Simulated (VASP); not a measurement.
# Ge in VASP: further runs

Ge is run at these levels: LDA; tasks: single point.

All numbers are computed with VASP 6.6.1; they aren't measurements. Logs are shortened: lines on timing, memory, paths and dates and some standing lists are left out, and cuts for length are marked.

## Step 1: The cell of the first run

The cell holds a slab with vacuum, 2 atoms: a = 3.895 Å, b = 3.895 Å, c = 28.000 Å, α = 90.00°, β = 90.00°, γ = 120.00°.

## Step 2: Single point, LDA

File INCAR:

```
SYSTEM = Ge
ALGO = Normal
DIPOL = 0.5 0.5 0.500
EDIFF = 1E-6
ENCUT = 410
GGA = CA
GGA_COMPAT = .False.
IDIPOL = 3
ISIF = 2
ISMEAR = 0
LASPH = .True.
LCHARG = .False.
LDIPOL = .True.
LREAL = .False.
LWAVE = .False.
NBANDS = 21
NELM = 120
NELMDL = -8
PREC = Accurate
SIGMA = 0.1
```

File KPOINTS:

```
k-points
0
Gamma
  12 12 1
  0 0 0
```

File POSCAR:

```
Ge
1.0
    3.8950000000      0.0000000000      0.0000000000
   -1.9475000000      3.3731689477      0.0000000000
    0.0000000000      0.0000000000     28.0000000000
Ge
2
Direct
    0.3333333333      0.6666666667      0.5101964286
    0.6666666667      0.3333333333      0.4898035714
```

Potentials or basis: VASP PAW LDA potentials, release 64 (Ge_d).

Started as:

```bash
> cat potpaw_LDA.64/Ge_d/POTCAR > POTCAR
> mpirun -np 1 vasp_std > vasp.out
```

OUTCAR:

```text
SYSTEM = Ge
   EDIFF = 1E-6
   ENCUT = 410
   GGA = CA
   ISIF = 2
   ISMEAR = 0
   LASPH = .True.
   LREAL = .False.
   NELM = 120
   NELMDL = -8
   PREC = Accurate

 ion  position               nearest neighbor table
   1  0.333  0.667  0.510-   2 2.32   2 2.32   2 2.32
   2  0.667  0.333  0.490-   1 2.32   1 2.32   1 2.32

  LATTYP: Found a hexagonal cell.
 ALAT       =     3.8950000000
 C/A-ratio  =     7.1887034660

  Lattice vectors:

 A1 = (   3.8950000000,   0.0000000000,   0.0000000000)
 A2 = (  -1.9475000000,   3.3731689477,   0.0000000000)
 A3 = (   0.0000000000,   0.0000000000,  28.0000000000)

Analysis of symmetry for initial positions (statically):
=====================================================================
 Subroutine PRICEL returns:
 Original cell was already a primitive cell.

 Routine SETGRP: Setting up the symmetry group for a
 hexagonal supercell.

 Subroutine GETGRP returns: Found 12 space group operations
 (whereof 12 operations were pure point group operations)
 out of a pool of 24 trial point group operations.

The static configuration has the point symmetry D_3d.

Analysis of symmetry for dynamics (positions and initial velocities):
=====================================================================
 Subroutine PRICEL returns:
 Original cell was already a primitive cell.

 Routine SETGRP: Setting up the symmetry group for a
 hexagonal supercell.

 Subroutine GETGRP returns: Found 12 space group operations
 (whereof 12 operations were pure point group operations)
 out of a pool of 24 trial point group operations.

The dynamic configuration has the point symmetry D_3d.

 Subroutine INISYM returns: Found 12 space group operations
 (whereof 12 operations are pure point group operations),
 and found     1 'primitive' translations

----------------------------------------------------------------------------------------

                                     Primitive cell

  volume of cell :     367.8778

  direct lattice vectors                    reciprocal lattice vectors
     3.895000000  0.000000000  0.000000000     0.256739409  0.148228567  0.000000000
    -1.947500000  3.373168948  0.000000000     0.000000000  0.296457134  0.000000000
     0.000000000  0.000000000 28.000000000     0.000000000  0.000000000  0.035714286

  length of vectors
     3.895000000  3.895000000 28.000000000     0.296457134  0.296457134  0.035714286

  position of ions in fractional coordinates (direct lattice)
     0.333333333  0.666666667  0.510196429
     0.666666667  0.333333333  0.489803571

  ion indices of the primitive-cell ions
   primitive index   ion index
                 1           1
                 2           2

----------------------------------------------------------------------------------------

 KPOINTS: k-points

Automatic generation of k-mesh.
 Grid dimensions read from file:
 generate k-points for:   12   12    1

 Generating k-lattice:

  Cartesian coordinates                     Fractional coordinates (reciprocal lattice)
     0.021394951  0.012352381  0.000000000     0.083333333  0.000000000  0.000000000
     0.000000000  0.024704761  0.000000000     0.000000000  0.083333333  0.000000000
     0.000000000  0.000000000  0.035714286     0.000000000  0.000000000  1.000000000

  Length of vectors
     0.024704761  0.024704761  0.035714286

  Shift w.r.t. Gamma in fractional coordinates (k-lattice)
     0.000000000  0.000000000  0.000000000

 Subroutine IBZKPT returns following result:
 ===========================================

 Found     19 irreducible k-points:

 Following reciprocal coordinates:
            Coordinates               Weight
  0.000000  0.000000  0.000000      1.000000
  0.083333 -0.000000  0.000000      6.000000
  0.166667 -0.000000  0.000000      6.000000
  0.250000 -0.000000  0.000000      6.000000
  0.333333 -0.000000  0.000000      6.000000
  0.416667 -0.000000  0.000000      6.000000
[... 11 lines left out ...]
  0.333333  0.250000  0.000000     12.000000
  0.333333  0.333333  0.000000      2.000000
   k-points           NKPTS =     19   k-points in BZ     NKDIM =     19   number of bands    NBANDS=     21
   number of dos      NEDOS =    301   number of ions     NIONS =      2
   total plane-waves  NPLWV = 150528
   dimension x,y,z NGX =    28 NGY =   28 NGZ =  192
   dimension x,y,z NGXF=    56 NGYF=   56 NGZF=  384
   ions per type =               2
   NGX,Y,Z   is equivalent  to a cutoff of  11.95, 11.95, 11.40 a.u.
   NGXF,Y,Z  is equivalent  to a cutoff of  23.90, 23.90, 22.80 a.u.
 SYSTEM =  Ge
   PREC   = accura    normal or accurate (medium, high low for compatibility)
   ISTART =      0    job   : 0-new  1-cont  2-samecut
   ICHARG =      2    charge: 1-file 2-atom 10-const
   ISPIN  =      1    spin polarized calculation?
   LNONCOLLINEAR =      F non collinear calculations
   LSORBIT =      F    spin-orbit coupling
   LASPH  =      T    aspherical Exc in radial PAW
   ENCUT  =  410.0 eV  30.13 Ry    5.49 a.u.   6.43  6.43 46.23*2*pi/ulx,y,z
   NELM   =    120;   NELMIN=  2; NELMDL= -8     # of ELM steps
   EDIFF  = 0.1E-05   stopping-criterion for ELM
   LREAL  =      F    real-space projection
   EDIFFG = 0.1E-04   stopping-criterion for IOM
   NSW    =      0    number of steps for IOM
   IBRION =     -1    ionic relax: 0-MD 1-quasi-New 2-CG
   NFREE  =      0    steps in history (QN), initial steepest desc. (CG)
   ISIF   =      2    stress and relaxation
   ISYM   =      2    0-nonsym 1-usesym 2-fastsym
   POTIM  = 0.5000    time-step for ionic-motion
   TEBEG  =    0.0;   TEEND  =   0.0 temperature during run
   PSTRESS=    0.0 pullay stress
   NELECT =      28.0000    total number of electrons
   NUPDOWN=      -1.0000    fix difference up-down
   EMIN   =  10.00;   EMAX   =-10.00  energy-range for DOS
   EFERMI =   0.00;   METHOD = LEGACY
   ISMEAR =     0;   SIGMA  =   0.10  broadening in eV -4-tet -1-fermi 0-gaus
   EFERMI_NEDOS =   21; number of points for ismear=-14 and -15
   IALGO  =     38    algorithm
   IMIX   =      4    mixing-type and parameters
     AMIX     =   0.40;   BMIX     =  1.00
     AMIX_MAG =   1.60;   BMIX_MAG =  1.00
  volume/ion in A,a.u.               =     183.94      1241.28
  Fermi-wavevector in a.u.,A,eV,Ry     =   0.693787  1.311068  6.549038  0.481341
  Thomas-Fermi vector in A             =   1.776099
   LORBIT       =      0    0 simple, 1 ext, 2 COOP (PROOUT), +10 PAW based schemes
   GGA     = CA    functional components
   LHFCALC =     F    Hartree Fock is set to
   AEXX    =    0.0000 exact exchange contribution
   IVDW    =     0    specifies the selected vdW correction
   LEPSILON=     F    determine dielectric tensor
   LRPA    =     F    only Hartree local field effects (RPA)
 non-spin polarized calculation
 Gauss-broadening in eV      SIGMA  =   0.10
  energy-cutoff  :      410.00
  volume of cell :      367.88
 maximum number of plane-waves:      6997
 NGX is ok and might be reduce to    28

 dipolmoment           0.000000      0.000000     -0.000000 electrons x Angstroem

 number of electron      27.9999978 magnetization

 dipolmoment           0.000000      0.000000      0.000000 electrons x Angstroem

 Free energy of the ion-electron system (eV)
  ---------------------------------------------------
  ext. energy  EPLUGINS =         0.00000000
  ---------------------------------------------------
  free energy    TOTEN  =        -9.12591535 eV

  energy without entropy =       -9.12434816  energy(sigma->0) =       -9.12513175

 E-fermi :  -3.5422     XC(G=0):  -1.7365

 val. band max:       -3.5421961208   @ k =   0.3333   0.3333   0.0000
 cond. band min:      -3.5421961192   @ k =   0.3333   0.3333   0.0000
 fundamental gap:      0.0000000016
 Fermi energy:        -3.5421961200

 k-point     1 :       0.0000    0.0000    0.0000
  band No.  band energies     occupation
      1     -28.3617      2.00000
      2     -28.3617      2.00000
      3     -28.2983      2.00000
      4     -28.2983      2.00000
      5     -28.2950      2.00000
      6     -28.1521      2.00000
[... 13 lines left out ...]
     20       1.1181      0.00000
     21       1.5638      0.00000

 k-point     2 :       0.0833   -0.0000    0.0000
  band No.  band energies     occupation
      1     -28.3688      2.00000
      2     -28.3687      2.00000
      3     -28.3059      2.00000
      4     -28.2909      2.00000
      5     -28.2822      2.00000
      6     -28.1486      2.00000
[... 13 lines left out ...]
     20       1.2059      0.00000
     21       1.6125      0.00000

 k-point     3 :       0.1667   -0.0000    0.0000
  band No.  band energies     occupation
      1     -28.3828      2.00000
      2     -28.3821      2.00000
      3     -28.3163      2.00000
      4     -28.2765      2.00000
      5     -28.2639      2.00000
      6     -28.1407      2.00000
[... 13 lines left out ...]
     20       1.6268      0.00000
     21       1.7413      0.00000

 k-point     4 :       0.2500   -0.0000    0.0000
  band No.  band energies     occupation
      1     -28.3960      2.00000
      2     -28.3933      2.00000
      3     -28.3293      2.00000
      4     -28.2642      2.00000
      5     -28.2487      2.00000
      6     -28.1358      2.00000
[... 13 lines left out ...]
     20       2.3737      0.00000
     21       2.4680      0.00000

 k-point     5 :       0.3333   -0.0000    0.0000
  band No.  band energies     occupation
      1     -28.4059      2.00000
      2     -28.3992      2.00000
      3     -28.3430      2.00000
      4     -28.2571      2.00000
      5     -28.2410      2.00000
      6     -28.1370      2.00000
[... 13 lines left out ...]
     20       2.9913      0.00000
     21       3.1609      0.00000
[... 262 lines left out ...]
     20       4.3653      0.00000
     21       4.5774      0.00000

 k-point    17 :       0.2500    0.2500    0.0000
  band No.  band energies     occupation
      1     -28.4453      2.00000
      2     -28.3772      2.00000
      3     -28.3542      2.00000
      4     -28.2539      2.00000
      5     -28.1860      2.00000
      6     -28.1694      2.00000
[... 13 lines left out ...]
     20       3.4131      0.00000
     21       3.6180      0.00000

 k-point    18 :       0.3333    0.2500    0.0000
  band No.  band energies     occupation
      1     -28.4542      2.00000
      2     -28.3708      2.00000
      3     -28.3601      2.00000
      4     -28.2493      2.00000
      5     -28.1862      2.00000
      6     -28.1619      2.00000
[... 13 lines left out ...]
     20       3.9229      0.00000
     21       4.3087      0.00000

 k-point    19 :       0.3333    0.3333    0.0000
  band No.  band energies     occupation
      1     -28.4592      2.00000
      2     -28.3646      2.00000
      3     -28.3646      2.00000
      4     -28.2471      2.00000
      5     -28.1702      2.00000
      6     -28.1702      2.00000
[... 13 lines left out ...]
     20       3.5278      0.00000
     21       3.6137      0.00000

------------------------ aborting loop because EDIFF is reached ----------------------------------------

 vacuum level on the upper side and lower side of the slab       (xc-potential included)        -0.007        -0.007

  FORCE on cell =-STRESS in cart. coord.  units (eV):
  Direction    XX          YY          ZZ          XY          YZ          ZX
  --------------------------------------------------------------------------------------
  -------------------------------------------------------------------------------------
  Total        1.2280532      1.2280532      0.0697905      0.0000000      0.0000000      0.0000000
  in kB        5.3484036      5.3484036      0.3039506      0.0000000      0.0000000      0.0000000
  external PRESSURE =       3.6669193 kB  Pullay stress =       0.0000000 kB

 VOLUME and BASIS-vectors are now :
 -----------------------------------------------------------------------------
  energy-cutoff  :      410.00
  volume of cell :      367.88
      direct lattice vectors                 reciprocal lattice vectors
     3.895000000  0.000000000  0.000000000     0.256739409  0.148228567  0.000000000
    -1.947500000  3.373168948  0.000000000     0.000000000  0.296457134  0.000000000
     0.000000000  0.000000000 28.000000000     0.000000000  0.000000000  0.035714286

 POSITION                                       TOTAL-FORCE (eV/Angst)
 -----------------------------------------------------------------------------------
     -0.00000      2.24878     14.28550        -0.000000     -0.000000      0.311839
      1.94750      1.12439     13.71450         0.000000      0.000000     -0.311839
 -----------------------------------------------------------------------------------
    total drift:                                0.000000      0.000000      0.000000

  FREE ENERGIE OF THE ION-ELECTRON SYSTEM (eV)
  ---------------------------------------------------
  free  energy   TOTEN  =        -9.1259153515 eV

  energy  without entropy=       -9.1243481582  energy(sigma->0) =       -9.12513175

 vacuum level on the upper side and lower side of the slab         1.120         1.120
```

It took 2.2 min on 1 thread of Intel Xeon 8481C, shared host; peak memory 0.33 GiB.

What came out:

```
Free energy            : -9.1259 eV
Largest force          : 0.312 eV/Å
Band gap on the k mesh : zero (filled and empty bands touch)
```

Forces on the atoms (eV/Å):
```
Ge   0.000  0.000  0.312
Ge   0.000  0.000 -0.312
```

## Step 3: Single point, LDA

This run uses another cell than the first one.

File INCAR:

```
PREC = Accurate
ENCUT = 410
EDIFF = 1E-6
ISMEAR = 0
SIGMA = 0.1
LREAL = F
LASPH = T
NELM = 120
ALGO = Normal
ISIF = 2
LWAVE = F
LCHARG = F
LDIPOL = T
IDIPOL = 3
DIPOL = 0.5 0.5 0.500
GGA = CA
NBANDS = 21
GGA_COMPAT = F
NELMDL = -8
```

File KPOINTS:

```
regular mesh
0
Gamma
  12 12 1
```

File POSCAR:

```
Ge
1.0
    4.0220000000      0.0000000000      0.0000000000
   -2.0110000000      3.4831541740      0.0000000000
    0.0000000000      0.0000000000     28.0000000000
Ge
2
Direct
    0.3333333333      0.6666666667      0.5101964286
    0.6666666667      0.3333333333      0.4898035714
```

Potentials or basis: VASP PAW LDA potentials, release 64 (Ge_d).

Started as:

```bash
> cat potpaw_LDA.64/Ge_d/POTCAR > POTCAR
> mpirun -np 1 vasp_std > vasp.out
```

Run time: 2.8 min. Hardware: 1 thread of Intel Xeon 8481C, shared host; peak memory 0.33 GiB.

The run converged. Its results:

* Free energy: -9.1353 eV
* Largest force: 0.132 eV/Å
* Band gap on the k mesh: zero (filled and empty bands touch)

Forces in eV/Å, atoms in the order of the input:
```
Ge   0.000  0.000  0.132
Ge   0.000  0.000 -0.132
```

Levels at points of the mesh, in eV from the Fermi level:
```
           k point  band 11  band 12  band 13  band 14  band 15  band 16  band 17  band 18
(0.00, 0.00, 0.00)   -11.63    -3.44    -0.77    -0.77     0.06     2.52     3.71     3.71
(0.50, 0.00, 0.00)    -9.57    -7.71    -2.33    -1.14     0.72     1.27     5.61     6.40
```

The gap in the log of VASP goes by the Fermi energy; the results here count the filled bands.